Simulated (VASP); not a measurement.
MnS:

```
CELL_PARAMETERS angstrom
0.00000 2.56930 2.56930
2.56930 0.00000 2.56930
2.56930 2.56930 0.00000
ATOMIC_POSITIONS crystal
Mn 0.00000 0.00000 0.00000
S 0.50000 0.50000 0.50000
```

Base run:

```yaml
Program: VASP 6.6.1
Functional: LDA
Potentials_or_basis: VASP PAW LDA potentials, release 64 (Mn_pv, S)
Cutoff: 520 eV
k_mesh: 9 × 9 × 9
Occupations: fermi-dirac, width 0.05 eV
Spin: collinear spin, ferromagnetic start
Starting_moments: "[4.0, 0.0] μB"
```

Its results: pressure -11.6 GPa; net moment 4.34 μB per cell; site moments Mn +3.94; S +0.08 μB.

Question: The run is repeated on the same cell with these changes: functional from LDA to r2SCAN; potentials or basis from VASP PAW LDA potentials, release 64 (Mn_pv, S) to VASP PAW PBE potentials, release 64 (Mn_pv, S). What comes out?

Answer: Pressure 3.5 GPa; net moment 4.92 μB per cell; site moments Mn +4.45; S +0.14 μB.

Caveats: a cell with one magnetic atom can't hold antiferromagnetic order, which such compounds often take; the cell stands under tension (at least some runs); the cell stands under pressure (at least some runs); the PAW data sets were made with another functional, which shifts forces and pressure a little (at least some runs).

Wall time of the runs with 2 atoms in the input: LDA single point, 61 s; r2SCAN single point, 3.7 min. They ran on one MPI rank of virtual AMD Turin. Launch command: `mpirun -np 1 vasp_std > vasp.out`. Each time covers all that its run computed. The hosts were shared with other jobs, which can slow a run.
